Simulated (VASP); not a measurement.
Input of a VASP 6.6.1 run:

The input POSCAR:

```
Be2Ga
1.0
    0.0000000000      3.1887544466      3.1887544466
    3.1887544466      0.0000000000      3.1887544466
    3.1887544466      3.1887544466      0.0000000000
Ga Be
2 4
Direct
    0.1250000000      0.1250000000      0.1250000000
   -0.1250000000     -0.1250000000     -0.1250000000
    0.5000000000      0.5000000000      0.5000000000
    0.5000000000      0.5000000000      0.0000000000
    0.5000000000      0.0000000000      0.5000000000
    0.0000000000      0.5000000000      0.5000000000
```

INCAR.step1

```
PREC = Accurate
ENCUT = 520
ISMEAR = -1
SIGMA = 0.05
LREAL = F
LASPH = T
NELM = 80
NBANDS = 26
GGA = PE
ALGO = Normal
EDIFF = 1E-4
LWAVE = T
LCHARG = F
```

Contents of INCAR.step2:

```
PREC = Accurate
ENCUT = 520
EDIFF = 1E-6
ISMEAR = -1
SIGMA = 0.05
LREAL = F
LASPH = T
NELM = 80
ALGO = Normal
ISIF = 2
LWAVE = F
LCHARG = F
METAGGA = R2SCAN
LMIXTAU = T
NBANDS = 26
ISTART = 1
```

Contents of KPOINTS:

```
Automatic mesh
0
Gamma
  9 9 9
```

Potentials or basis: VASP PAW PBE potentials, release 64 (Ga_d, Be).

Launch:

```sh
$ cat potpaw_PBE.64/Ga_d/POTCAR potpaw_PBE.64/Be/POTCAR > POTCAR
$ cp INCAR.step1 INCAR
$ mpirun -np 1 vasp_std > vasp.out
$ cp INCAR.step2 INCAR
$ mpirun -np 1 vasp_std > vasp.out
```

Q: Predict the band gap on the k mesh.

A: Zero (bands 17 and 18 overlap by 5.17 eV).

Q: What does it give for the pressure?

A: 0.1 GPa.

Caveat: the PAW data sets were made with another functional, which shifts forces and pressure a little.

The r2SCAN single point behind this (6 atoms in its input) needed 2.1 min of wall time on one MPI rank of Intel Xeon Platinum 8488C (Sapphire Rapids). The host was shared, so the time is rough.
